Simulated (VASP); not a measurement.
# Si (a cell with a defect) in VASP: further runs

Runs on Si (a cell with a defect). Level: PBE. Tasks: single point.

Everything below comes from runs of VASP 6.6.1. Logs are shortened: lines on timing, memory, paths and dates and some standing lists are left out, and cuts for length are marked.

**1. The cell of the first run**

The cell holds a defect, 17 atoms: a = 7.679 Å, b = 7.679 Å, c = 7.679 Å, α = 60.00°, β = 60.00°, γ = 60.00°.

**2. Single point, PBE**

File INCAR:

```
SYSTEM = Si
PREC     = Accurate       ! precision mode
ENCUT    = 400            ! plane-wave cutoff, eV
EDIFF    = 1E-6           ! SCF threshold, eV
ISMEAR   = -1             ! smearing method
SIGMA    = 0.02           ! smearing width, eV
LREAL    = .FALSE.        ! projectors in reciprocal space
LASPH    = .TRUE.         ! aspherical terms in the spheres
NELM     = 120            ! most SCF steps
ALGO     = Normal         ! electronic algorithm
ISIF     = 2              ! what is computed and relaxed
LWAVE    = .FALSE.        ! write WAVECAR
LCHARG   = .FALSE.        ! write CHGCAR
GGA      = PE             ! functional
NBANDS   = 48             ! bands
GGA_COMPAT= .FALSE.
```

File KPOINTS:

```
regular mesh
0
G
  2 2 2
  0 0 0
```

File POSCAR:

```
Si
1.0
    0.0000000000      5.4300000000      5.4300000000
    5.4300000000      0.0000000000      5.4300000000
    5.4300000000      5.4300000000      0.0000000000
Si
17
Direct
   -0.0088248416     -0.0079915316      0.0246075041
    0.1215056684      0.1224929088      0.1350695728
    0.0003819446      0.0012556711      0.5074941946
    0.1154686875      0.1161530856      0.6520623342
    0.0166212639      0.4936757892     -0.0041840961
    0.1214856827      0.6207195500      0.1350869616
    0.0003444608      0.4907152506      0.5075216082
    0.1638262125      0.6072524358      0.6215080249
    0.4927647500      0.0175060778     -0.0041566998
    0.6198378149      0.1224061467      0.1351134587
    0.4900768906      0.0010680443      0.5075847857
    0.6064081403      0.1647885876      0.6214757994
    0.4927570270      0.4936652293     -0.0041473919
    0.6494426308      0.6502705817      0.0498084885
    0.5223279090      0.5233118105      0.4308143032
    0.6063761193      0.6071326784      0.6214730783
    0.7875381392      0.7882152842      0.6358685738
```

Potentials or basis: VASP PAW PBE potentials, release 64 (Si).

Run with:

```bash
$ cat potpaw_PBE.64/Si/POTCAR > POTCAR
$ mpirun -np 1 vasp_std > vasp.out
```

OUTCAR:

```text
SYSTEM = Si
   PREC = Accurate
   ENCUT = 400
   EDIFF = 1E-6
   ISMEAR = -1
   LREAL = .FALSE.
   LASPH = .TRUE.
   NELM = 120
   ISIF = 2
   GGA = PE

 ion  position               nearest neighbor table
   1  0.991  0.992  0.025-   2 2.33   6 2.33  10 2.33   4 2.34
   2  0.122  0.122  0.135-   1 2.33   5 2.33   9 2.33   3 2.34
   3  0.000  0.001  0.507-   2 2.34   4 2.35  17 2.40  12 2.48   8 2.48
   4  0.115  0.116  0.652-   1 2.34   3 2.35   7 2.35  11 2.35
   5  0.017  0.494  0.996-   6 2.33   2 2.33  14 2.35   8 2.35
   6  0.121  0.621  0.135-   1 2.33   5 2.33  13 2.33   7 2.34
   7  0.000  0.491  0.508-   6 2.34   4 2.35  17 2.40  16 2.48   8 2.48
   8  0.164  0.607  0.622-  15 2.30   5 2.35  17 2.47   3 2.48   7 2.48
   9  0.493  0.018  0.996-  10 2.33   2 2.33  14 2.35  12 2.35
  10  0.620  0.122  0.135-   1 2.33   9 2.33  13 2.33  11 2.34
  11  0.490  0.001  0.508-  10 2.34   4 2.35  17 2.40  16 2.48  12 2.48
  12  0.606  0.165  0.621-  15 2.30   9 2.35  17 2.47  11 2.48   3 2.48
  13  0.493  0.494  0.996-  10 2.33   6 2.33  14 2.35  16 2.35
  14  0.649  0.650  0.050-   5 2.35   9 2.35  13 2.35  15 2.39  17 2.60
  15  0.522  0.523  0.431-   8 2.30  12 2.30  16 2.30  14 2.39
  16  0.606  0.607  0.621-  15 2.30  13 2.35  17 2.47  11 2.48   7 2.48
  17  0.788  0.788  0.636-  11 2.40   7 2.40   3 2.40   8 2.47  12 2.47  16 2.47  14 2.60

  LATTYP: Found a face centered cubic cell.
 ALAT       =    10.8600000000

  Lattice vectors:

 A1 = (   0.0000000000,   5.4300000000,   5.4300000000)
 A2 = (   5.4300000000,   0.0000000000,   5.4300000000)
 A3 = (   5.4300000000,   5.4300000000,   0.0000000000)

Analysis of symmetry for initial positions (statically):
=====================================================================
 Subroutine PRICEL returns:
 Original cell was already a primitive cell.

 Routine SETGRP: Setting up the symmetry group for a
 face centered cubic supercell.

 Subroutine GETGRP returns: Found  1 space group operations
 (whereof  1 operations were pure point group operations)
 out of a pool of 48 trial point group operations.

The static configuration has the point symmetry C_1 .

Analysis of symmetry for dynamics (positions and initial velocities):
=====================================================================
 Subroutine PRICEL returns:
 Original cell was already a primitive cell.

 Routine SETGRP: Setting up the symmetry group for a
 face centered cubic supercell.

 Subroutine GETGRP returns: Found  1 space group operations
 (whereof  1 operations were pure point group operations)
 out of a pool of 48 trial point group operations.

The dynamic configuration has the point symmetry C_1 .

 Subroutine INISYM returns: Found  1 space group operations
 (whereof  1 operations are pure point group operations),
 and found     1 'primitive' translations

----------------------------------------------------------------------------------------

                                     Primitive cell

  volume of cell :     320.2060

  direct lattice vectors                    reciprocal lattice vectors
     0.000000000  5.430000000  5.430000000    -0.092081031  0.092081031  0.092081031
     5.430000000  0.000000000  5.430000000     0.092081031 -0.092081031  0.092081031
     5.430000000  5.430000000  0.000000000     0.092081031  0.092081031 -0.092081031

  length of vectors
     7.679179644  7.679179644  7.679179644     0.159489025  0.159489025  0.159489025

  position of ions in fractional coordinates (direct lattice)
     0.991175158  0.992008468  0.024607504
     0.121505668  0.122492909  0.135069573
     0.000381945  0.001255671  0.507494195
     0.115468687  0.116153086  0.652062334
     0.016621264  0.493675789  0.995815904
     0.121485683  0.620719550  0.135086962
[... 9 lines left out ...]
     0.606376119  0.607132678  0.621473078
     0.787538139  0.788215284  0.635868574

  ion indices of the primitive-cell ions
   primitive index   ion index
                 1           1
                 2           2
                 3           3
                 4           4
                 5           5
                 6           6
[... 9 lines left out ...]
                16          16
                17          17

----------------------------------------------------------------------------------------

 KPOINTS: regular mesh

Automatic generation of k-mesh.
 Grid dimensions read from file:
 generate k-points for:    2    2    2

 Generating k-lattice:

  Cartesian coordinates                     Fractional coordinates (reciprocal lattice)
    -0.046040516  0.046040516  0.046040516     0.500000000  0.000000000  0.000000000
     0.046040516 -0.046040516  0.046040516     0.000000000  0.500000000  0.000000000
     0.046040516  0.046040516 -0.046040516     0.000000000  0.000000000  0.500000000

  Length of vectors
     0.079744512  0.079744512  0.079744512

  Shift w.r.t. Gamma in fractional coordinates (k-lattice)
     0.000000000  0.000000000  0.000000000

 Subroutine IBZKPT returns following result:
 ===========================================

 Found      8 irreducible k-points:

 Following reciprocal coordinates:
            Coordinates               Weight
  0.000000  0.000000  0.000000      1.000000
  0.500000  0.000000  0.000000      1.000000
  0.000000  0.500000  0.000000      1.000000
  0.000000  0.000000  0.500000      1.000000
  0.500000  0.500000  0.500000      1.000000
  0.500000  0.500000  0.000000      1.000000
  0.000000  0.500000  0.500000      1.000000
  0.500000  0.000000  0.500000      1.000000
   k-points           NKPTS =      8   k-points in BZ     NKDIM =      8   number of bands    NBANDS=     48
   number of dos      NEDOS =    301   number of ions     NIONS =     17
   total plane-waves  NPLWV = 125000
   dimension x,y,z NGX =    50 NGY =   50 NGZ =   50
   dimension x,y,z NGXF=   100 NGYF=  100 NGZF=  100
   ions per type =              17
   NGX,Y,Z   is equivalent  to a cutoff of  10.82, 10.82, 10.82 a.u.
   NGXF,Y,Z  is equivalent  to a cutoff of  21.65, 21.65, 21.65 a.u.
 SYSTEM =  Si
   PREC   = accura    normal or accurate (medium, high low for compatibility)
   ISTART =      0    job   : 0-new  1-cont  2-samecut
   ICHARG =      2    charge: 1-file 2-atom 10-const
   ISPIN  =      1    spin polarized calculation?
   LNONCOLLINEAR =      F non collinear calculations
   LSORBIT =      F    spin-orbit coupling
   LASPH  =      T    aspherical Exc in radial PAW
   ENCUT  =  400.0 eV  29.40 Ry    5.42 a.u.  12.52 12.52 12.52*2*pi/ulx,y,z
   NELM   =    120;   NELMIN=  2; NELMDL= -5     # of ELM steps
   EDIFF  = 0.1E-05   stopping-criterion for ELM
   LREAL  =      F    real-space projection
   EDIFFG = 0.1E-04   stopping-criterion for IOM
   NSW    =      0    number of steps for IOM
   IBRION =     -1    ionic relax: 0-MD 1-quasi-New 2-CG
   NFREE  =      0    steps in history (QN), initial steepest desc. (CG)
   ISIF   =      2    stress and relaxation
   ISYM   =      2    0-nonsym 1-usesym 2-fastsym
   POTIM  = 0.5000    time-step for ionic-motion
   TEBEG  =    0.0;   TEEND  =   0.0 temperature during run
   PSTRESS=    0.0 pullay stress
   NELECT =      68.0000    total number of electrons
   NUPDOWN=      -1.0000    fix difference up-down
   EMIN   =  10.00;   EMAX   =-10.00  energy-range for DOS
   EFERMI =   0.00;   METHOD = LEGACY
   ISMEAR =    -1;   SIGMA  =   0.02  broadening in eV -4-tet -1-fermi 0-gaus
   EFERMI_NEDOS =   21; number of points for ismear=-14 and -15
   IALGO  =     38    algorithm
   IMIX   =      4    mixing-type and parameters
     AMIX     =   0.40;   BMIX     =  1.00
     AMIX_MAG =   1.60;   BMIX_MAG =  1.00
  volume/ion in A,a.u.               =      18.84       127.11
  Fermi-wavevector in a.u.,A,eV,Ry     =   0.976715  1.845724 12.979587  0.953973
  Thomas-Fermi vector in A             =   2.107356
   LORBIT       =      0    0 simple, 1 ext, 2 COOP (PROOUT), +10 PAW based schemes
   GGA     = PE    functional components
   LHFCALC =     F    Hartree Fock is set to
   AEXX    =    0.0000 exact exchange contribution
   IVDW    =     0    specifies the selected vdW correction
   LEPSILON=     F    determine dielectric tensor
   LRPA    =     F    only Hartree local field effects (RPA)
 non-spin polarized calculation
  energy-cutoff  :      400.00
  volume of cell :      320.21
 maximum number of plane-waves:      5817
   NGX = 25   NGY = 25   NGZ = 25

 number of electron      68.0000000 magnetization

 Free energy of the ion-electron system (eV)
  ---------------------------------------------------
  ext. energy  EPLUGINS =         0.00000000
  ---------------------------------------------------
  free energy    TOTEN  =       -87.70763721 eV

  energy without entropy =      -87.69619422  energy(sigma->0) =      -87.70191572

 E-fermi :   6.7909     XC(G=0):  -9.6959

 val. band max:        6.7268130165   @ k =   0.0000   0.0000   0.0000
 cond. band min:       6.8024889985   @ k =   0.5000   0.5000   0.0000
 fundamental gap:      0.0756759820
 Fermi energy:         6.7908650704

 k-point     1 :       0.0000    0.0000    0.0000
  band No.  band energies     occupation
      1      -6.2319      2.00000
      2      -3.8636      2.00000
      3      -3.5882      2.00000
      4      -3.5869      2.00000
      5      -3.4091      2.00000
      6      -2.7428      2.00000
[... 38 lines left out ...]
     45       8.4271      0.00000
     46       8.8852      0.00000

 k-point     2 :       0.5000    0.0000    0.0000
  band No.  band energies     occupation
      1      -5.7672      2.00000
      2      -4.9876      2.00000
      3      -3.6187      2.00000
      4      -3.3791      2.00000
      5      -3.2042      2.00000
      6      -3.0153      2.00000
[... 286 lines left out ...]
 k-point     8 :       0.5000    0.0000    0.5000
  band No.  band energies     occupation
      1      -5.6345      2.00000
      2      -4.7110      2.00000
      3      -4.0420      2.00000
      4      -3.8399      2.00000
      5      -3.7969      2.00000
      6      -3.6446      2.00000
[... 38 lines left out ...]
     45      10.2941      0.00000
     46      10.3981      0.00000
 [bands above 46 left out]

------------------------ aborting loop because EDIFF is reached ----------------------------------------

  FORCE on cell =-STRESS in cart. coord.  units (eV):
  Direction    XX          YY          ZZ          XY          YZ          ZX
  --------------------------------------------------------------------------------------
  -------------------------------------------------------------------------------------
  Total        8.6785075      8.6951934      8.6736695     -0.9929219      0.9916255      0.9892998
  in kB       43.4236317     43.5071209     43.3994244     -4.9681671      4.9616803      4.9500435
  external PRESSURE =      43.4433924 kB  Pullay stress =       0.0000000 kB

 VOLUME and BASIS-vectors are now :
 -----------------------------------------------------------------------------
  energy-cutoff  :      400.00
  volume of cell :      320.21
      direct lattice vectors                 reciprocal lattice vectors
     0.000000000  5.430000000  5.430000000    -0.092081031  0.092081031  0.092081031
     5.430000000  0.000000000  5.430000000     0.092081031 -0.092081031  0.092081031
     5.430000000  5.430000000  0.000000000     0.092081031  0.092081031 -0.092081031

 POSITION                                       TOTAL-FORCE (eV/Angst)
 -----------------------------------------------------------------------------------
      5.52022      5.51570     10.76869         0.001876     -0.002771     -0.002980
      1.39856      1.39320      1.32491         0.000154      0.007081     -0.001457
      2.76251      2.75777      0.00889        -0.002664     -0.004934     -0.002175
      4.17141      4.16769      1.25771        -0.002658     -0.000603      0.003064
      8.08794      5.49753      2.77091        -0.000312      0.000718      0.000525
      4.10403      1.39319      4.03017         0.001848      0.007636      0.000802
[... 9 lines left out ...]
      6.67133      6.66722      6.58935         0.005473      0.005649      0.006953
      7.73278      7.72910      8.55634        -0.001085     -0.005879     -0.000102
 -----------------------------------------------------------------------------------
    total drift:                               -0.000001      0.000058      0.000010

  FREE ENERGIE OF THE ION-ELECTRON SYSTEM (eV)
  ---------------------------------------------------
  free  energy   TOTEN  =       -87.7076372136 eV

  energy  without entropy=      -87.6961942173  energy(sigma->0) =      -87.70191572
```

It took 3 min on 1 thread of Intel Xeon 8481C, shared host; peak memory 0.34 GiB.

Results:

* Free energy: -87.7076 eV
* Pressure: 4.3 GPa
* Largest force: 0.019 eV/Å
* Band gap on the k mesh: zero (bands 34 and 35 overlap by 0.08 eV)

Forces on the atoms (eV/Å):
```
Si   0.002 -0.003 -0.003
Si   0.000  0.007 -0.001
Si  -0.003 -0.005 -0.002
Si  -0.003 -0.001  0.003
Si   0.000  0.001  0.001
Si   0.002  0.008  0.001
Si   0.001 -0.005  0.002
Si  -0.001 -0.003  0.001
Si   0.000 -0.001  0.002
Si   0.003  0.003 -0.002
Si  -0.003 -0.006  0.003
Si  -0.006  0.004 -0.004
Si  -0.002 -0.001  0.000
Si  -0.004 -0.010  0.003
Si   0.010  0.012 -0.010
Si   0.005  0.006  0.007
Si  -0.001 -0.006  0.000
```

Stress tensor (GPa, compression positive):
```
 4.34 -0.50  0.50
-0.50  4.35  0.50
 0.50  0.50  4.34
```

Levels at points of the mesh, in eV from the Fermi level:
| k point | band 32 | band 33 | band 34 | band 35 | band 36 | band 37 |
| --- | --- | --- | --- | --- | --- | --- |
| (0.00, 0.00, 0.00) | -0.72 | -0.72 | -0.51 | -0.07 | -0.06 | 0.25 |
| (0.50, 0.00, 0.00) | -1.36 | -0.88 | -0.17 | 0.18 | 0.70 | 0.92 |
| (0.00, 0.50, 0.00) | -1.36 | -0.88 | -0.17 | 0.18 | 0.70 | 0.92 |
| (0.00, 0.00, 0.50) | -1.32 | -1.32 | -0.27 | 0.37 | 0.37 | 1.18 |
| (0.50, 0.50, 0.50) | -1.36 | -0.88 | -0.17 | 0.18 | 0.70 | 0.92 |
| (0.50, 0.50, 0.00) | -1.72 | -0.79 | 0.01 | 0.38 | 1.28 | 1.45 |
| (0.00, 0.50, 0.50) | -1.72 | -0.79 | 0.01 | 0.38 | 1.28 | 1.45 |
| (0.50, 0.00, 0.50) | -1.72 | -0.79 | 0.01 | 0.38 | 1.28 | 1.45 |

Caveat: the k points lie up to 0.50 Å⁻¹ apart.

(Part 1 of 2 ends here.)

The gap in the log of VASP goes by the Fermi energy; the results here count the filled bands.